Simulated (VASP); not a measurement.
A run of VASP 6.6.1:

Contents of INCAR:

```
PREC = Accurate
ENCUT = 520
EDIFF = 1E-6
ISMEAR = -1
SIGMA = 0.01
LREAL = F
LASPH = T
NELM = 120
ALGO = Normal
ISIF = 2
LWAVE = F
LCHARG = T
LELF = T
LVHAR = T
NBANDS = 104
GGA_COMPAT = F
```

The input KPOINTS:

```
Automatic mesh
0
Gamma
  1 1 1
  0.25 0.25 0.25
```

File POSCAR:

```
Hf7GeO15
1.0
    0.0000000000      5.0697034800      5.1017273300
    5.2943205200      0.0000000000      5.1017273300
    5.2943205200      5.0697034800      0.0000000000
Hf Ge O
7 1 15
Direct
    0.2378545800      0.0082742400      0.0261228900
    0.2625253600      0.4749001200      1.0005594500
    0.7967587300      0.9724283700      0.5024971700
    0.2094343000      0.0319208900      0.5021286800
    0.7144328600      0.5217769600     -0.0023009800
    0.2498554000      0.4904428500      0.4758094300
    0.7489395700      0.9996765000      0.9932794300
    0.7141804500      0.4941046000      0.5172085300
    0.0124790400      0.3490471500      0.0541532100
    0.6257580200      0.7662042600      0.2888014600
    0.3827570000      0.4701657300      0.6806842400
    0.9091916100      0.9826378800      0.1675491800
    0.1376957400      0.3705603700      0.3490613000
    0.6130645200      0.8790486200      0.8584745900
    0.3447841300      0.6547223100      0.1174830800
    0.8698701100      0.1257463600      0.6103938200
    0.1448724700      0.8526159300      0.4021842500
    0.6210568600      0.3500956300      0.9337198300
    0.3785731100      0.1141077300      0.1224515400
    0.8923606800      0.6062936000      0.6497465000
    0.2450392100      0.1301732100      0.7019176100
    0.0729956300      0.7927987100      0.8578081800
    0.5871371800      0.2881939300      0.3599595700
```

Potentials or basis: VASP PAW LDA potentials, release 64 (Hf_pv, Ge_d, O).

Command:

```bash
$ cat potpaw_LDA.64/Hf_pv/POTCAR potpaw_LDA.64/Ge_d/POTCAR potpaw_LDA.64/O/POTCAR > POTCAR
$ mpirun -np 1 vasp_std > vasp.out
```

Hardware: 1 thread of Intel(R) Xeon(R) Processor (Emerald Rapids) (shared host).

How long does it take, and how much memory?

Wall time 3.8 min on 1 thread of Intel(R) Xeon(R) Processor (Emerald Rapids) (shared host), peak memory 0.37 GiB. Counts: scf iterations 16, k points 4.
